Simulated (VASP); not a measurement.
# AlB2P3 (I-4m2) in VASP: relaxation of cell and atoms with PBE

Aim: the relaxation of cell and atoms of AlB2P3 with PBE.

All numbers are computed with VASP 6.6.1; they aren't measurements. Logs are shortened: lines on timing, memory, paths and dates and some standing lists are left out, and cuts for length are marked.

## 1. The cell of the first run

Symmetry: I-4m2, No. 119, tetragonal system. The conventional cell has a = 3.396 Å, b = 3.396 Å, c = 15.080 Å, α = 90.00°, β = 90.00°, γ = 90.00°. Within 3.1 Å of Al (site symmetry -4m2) lie 4 P at 2.31 Å. Within 2.7 Å of B (site symmetry 2mm) lie 4 P at 2.02 to 2.03 Å. P (site symmetry 2mm) has 2 B at 2.02 Å and 2 Al at 2.31 Å within 2.7 Å. Within 2.7 Å of P (site symmetry -4m2) lie 4 B at 2.03 Å.

## 2. Relaxation of cell and atoms, PBE

INCAR

```
SYSTEM = AlB2P3
  ALGO = Normal
  EDIFF = 1E-6
  EDIFFG = -0.01
  ENCUT = 600
  GGA = PE
  IBRION = 2
  ISIF = 3
  ISMEAR = 0
  LASPH = .True.
  LCHARG = .False.
  LREAL = .False.
  LWAVE = .False.
  NELM = 80
  NSW = 100
  PREC = Accurate
  SIGMA = 0.02
```

KPOINTS

```
k-points
0
Gamma
  12 12 12
  0 0 0
```

POSCAR

```
AlB2P3
1.0
   -1.6978035646      1.6978035646      7.5401270751
    1.6978035646     -1.6978035646      7.5401270751
    1.6978035646      1.6978035646     -7.5401270751
Al B P
1 2 3
Direct
    0.0000000000      0.0000000000      0.0000000000
    0.6763958561      0.6763958561      0.0000000000
    0.3236041439      0.3236041439      0.0000000000
    0.6037895215      0.1037895215      0.5000000000
    0.2500000000      0.7500000000      0.5000000000
    0.8962104785      0.3962104785      0.5000000000
```

Potentials or basis: VASP PAW PBE potentials, release 64 (Al, B, P).

Started as:

```sh
$ cat potpaw_PBE.64/Al/POTCAR potpaw_PBE.64/B/POTCAR potpaw_PBE.64/P/POTCAR > POTCAR
$ mpirun -np 1 vasp_std > vasp.out
```

OUTCAR:

```text
SYSTEM = AlB2P3
   EDIFF = 1E-6
   EDIFFG = -0.01
   ENCUT = 600
   GGA = PE
   IBRION = 2
   ISIF = 3
   ISMEAR = 0
   LASPH = .True.
   LREAL = .False.
   NELM = 80
   NSW = 100
   PREC = Accurate

 ion  position               nearest neighbor table
   1  0.000  0.000  0.000-   4 2.31   6 2.31   4 2.31   6 2.31
   2  0.676  0.676  0.000-   4 2.02   4 2.02   5 2.03   5 2.03
   3  0.324  0.324  0.000-   6 2.02   6 2.02   5 2.03   5 2.03
   4  0.604  0.104  0.500-   2 2.02   2 2.02   1 2.31   1 2.31
   5  0.250  0.750  0.500-   3 2.03   2 2.03   3 2.03   2 2.03
   6  0.896  0.396  0.500-   3 2.02   3 2.02   1 2.31   1 2.31

  LATTYP: Found a body centered tetragonal cell.
 ALAT       =     3.3956071292
 C/A-ratio  =     4.4411068703

  Lattice vectors:

 A1 = (  -1.6978035646,   1.6978035646,   7.5401270751)
 A2 = (   1.6978035646,  -1.6978035646,   7.5401270751)
 A3 = (   1.6978035646,   1.6978035646,  -7.5401270751)

Analysis of symmetry for initial positions (statically):
=====================================================================
 Subroutine PRICEL returns:
 Original cell was already a primitive cell.

 Routine SETGRP: Setting up the symmetry group for a
 body centered tetragonal supercell.

 Subroutine GETGRP returns: Found  8 space group operations
 (whereof  8 operations were pure point group operations)
 out of a pool of 16 trial point group operations.

The static configuration has the point symmetry D_2d.

Analysis of symmetry for dynamics (positions and initial velocities):
=====================================================================
 Subroutine PRICEL returns:
 Original cell was already a primitive cell.

 Routine SETGRP: Setting up the symmetry group for a
 body centered tetragonal supercell.

 Subroutine GETGRP returns: Found  8 space group operations
 (whereof  8 operations were pure point group operations)
 out of a pool of 16 trial point group operations.

The dynamic configuration has the point symmetry D_2d.

 Subroutine INISYM returns: Found  8 space group operations
 (whereof  8 operations are pure point group operations),
 and found     1 'primitive' translations

----------------------------------------------------------------------------------------

                                     Primitive cell

  volume of cell :      86.9388

  direct lattice vectors                    reciprocal lattice vectors
[... 101 lines left out ...]
   ISIF   =      3    stress and relaxation
   ISYM   =      2    0-nonsym 1-usesym 2-fastsym
   POTIM  = 0.5000    time-step for ionic-motion
   TEBEG  =    0.0;   TEEND  =   0.0 temperature during run
   PSTRESS=    0.0 pullay stress
   NELECT =      24.0000    total number of electrons
   NUPDOWN=      -1.0000    fix difference up-down
   EMIN   =  10.00;   EMAX   =-10.00  energy-range for DOS
   EFERMI =   0.00;   METHOD = LEGACY
   ISMEAR =     0;   SIGMA  =   0.02  broadening in eV -4-tet -1-fermi 0-gaus
   EFERMI_NEDOS =   21; number of points for ismear=-14 and -15
   IALGO  =     38    algorithm
   IMIX   =      4    mixing-type and parameters
     AMIX     =   0.40;   BMIX     =  1.00
     AMIX_MAG =   1.60;   BMIX_MAG =  1.00
  volume/ion in A,a.u.               =      14.49        97.78
  Fermi-wavevector in a.u.,A,eV,Ry     =   1.065960  2.014371 15.459889  1.136270
  Thomas-Fermi vector in A             =   2.201528
   LORBIT       =      0    0 simple, 1 ext, 2 COOP (PROOUT), +10 PAW based schemes
   GGA     = PE    functional components
   LHFCALC =     F    Hartree Fock is set to
   AEXX    =    0.0000 exact exchange contribution
   IVDW    =     0    specifies the selected vdW correction
   LEPSILON=     F    determine dielectric tensor
   LRPA    =     F    only Hartree local field effects (RPA)
 conjugate gradient relaxation of ions
 non-spin polarized calculation
 Gauss-broadening in eV      SIGMA  =   0.02
  energy-cutoff  :      600.00
  volume of cell :       86.94
 maximum number of plane-waves:      2932
   NGX = 31   NGY = 31   NGZ = 31

--------------------------------------- Ionic step        1  -------------------------------------------

 number of electron      24.0000000 magnetization

 Free energy of the ion-electron system (eV)
  ---------------------------------------------------
  ext. energy  EPLUGINS =         0.00000000
  ---------------------------------------------------
  free energy    TOTEN  =       -34.95628866 eV

  energy without entropy =      -34.95628866  energy(sigma->0) =      -34.95628866

------------------------ aborting loop because EDIFF is reached ----------------------------------------

  FORCE on cell =-STRESS in cart. coord.  units (eV):
  Direction    XX          YY          ZZ          XY          YZ          ZX
  --------------------------------------------------------------------------------------
  -------------------------------------------------------------------------------------
  Total       -0.1283445     -0.1283445     -0.0551559      0.0000000      0.0000000      0.0000000
  in kB       -2.3652356     -2.3652356     -1.0164575      0.0000000      0.0000000      0.0000000
  external PRESSURE =      -1.9156429 kB  Pullay stress =       0.0000000 kB
[... 67 lines left out ...]
--------------------------------------- Ionic step        3  -------------------------------------------

 number of electron      24.0000000 magnetization

 Free energy of the ion-electron system (eV)
  ---------------------------------------------------
  ext. energy  EPLUGINS =         0.00000000
  ---------------------------------------------------
  free energy    TOTEN  =       -34.95638921 eV

  energy without entropy =      -34.95638921  energy(sigma->0) =      -34.95638921

 E-fermi :   7.0396     XC(G=0): -10.2238

 val. band max:        6.9629954105   @ k =   0.0000   0.0000   0.0000
 cond. band min:       7.5857984894   @ k =   0.5000   0.5000   0.5000
 fundamental gap:      0.6228030789
 Fermi energy:         7.0395540661

 k-point     1 :       0.0000    0.0000    0.0000
  band No.  band energies     occupation
      1      -7.8089      2.00000
      2      -5.8400      2.00000
      3      -4.8599      2.00000
      4       0.8604      2.00000
      5       1.1987      2.00000
      6       2.6978      2.00000
[... 433 lines left out ...]
      3      -4.3072      2.00000
      4      -1.1646      2.00000
      5      -0.7763      2.00000
      6       1.2898      2.00000
[... 8 lines left out ...]
     15      10.4185      0.00000
     16      11.2776      0.00000

 [... further k-points ...]
[... 5 lines left out ...]
  --------------------------------------------------------------------------------------
  -------------------------------------------------------------------------------------
  Total       -0.0040326     -0.0040326      0.0412142      0.0000000      0.0000000      0.0000000
  in kB       -0.0744400     -0.0744400      0.7607888      0.0000000      0.0000000      0.0000000
  external PRESSURE =       0.2039696 kB  Pullay stress =       0.0000000 kB
[... 21 lines left out ...]
  FREE ENERGIE OF THE ION-ELECTRON SYSTEM (eV)
  ---------------------------------------------------
  free  energy   TOTEN  =       -34.9563892066 eV

  energy  without entropy=      -34.9563892066  energy(sigma->0) =      -34.95638921

 reached required accuracy - stopping structural energy minimisation
```

It took 18 min on 1 thread of Intel Xeon Platinum 8488C (Sapphire Rapids), shared host; peak memory 0.79 GiB.

Results:

- Free energy: -34.9564 eV
- Relaxed volume: 14.47 Å³/atom
- Relaxed cell: a = 7.911 Å, b = 7.911 Å, c = 7.911 Å, α = 155.23°, β = 155.23°, γ = 35.31°
- Space group after relaxing (to 0.1 Å): I-4m2 (No. 119)
- Energy gained by relaxing: 0.0 meV/atom
- Ionic steps: 3
- Pressure after relaxing: 0.0 GPa
- Band gap on the k mesh: 0.62 eV (least direct gap 0.74 eV)

The path:
```tsv
step	energy change (eV)	largest force (eV/Å)	pressure (GPa)	volume (Å³)
1	0.0000	0.0081	-0.19	86.94
2	-0.0001	0.0064	0.11	86.72
3	-0.0001	0.0015	0.02	86.79
```

Final structure:
```yaml
crystal:
  lattice:
    - [-1.69664, 1.69664, 7.53792]
    - [1.69664, -1.69664, 7.53792]
    - [1.69664, 1.69664, -7.53792]
  atoms:
    - { symbol: Al, position: [0.00000, 0.00000, 0.00000] }
    - { symbol: B, position: [0.67640, 0.67640, 0.00000] }
    - { symbol: B, position: [0.32360, 0.32360, 0.00000] }
    - { symbol: P, position: [0.60377, 0.10377, 0.50000] }
    - { symbol: P, position: [0.25000, 0.75000, 0.50000] }
    - { symbol: P, position: [0.89623, 0.39623, 0.50000] }
```

Caveat: semilocal functionals underestimate gaps, and a narrow one can read as zero. A k mesh can miss the band edges.
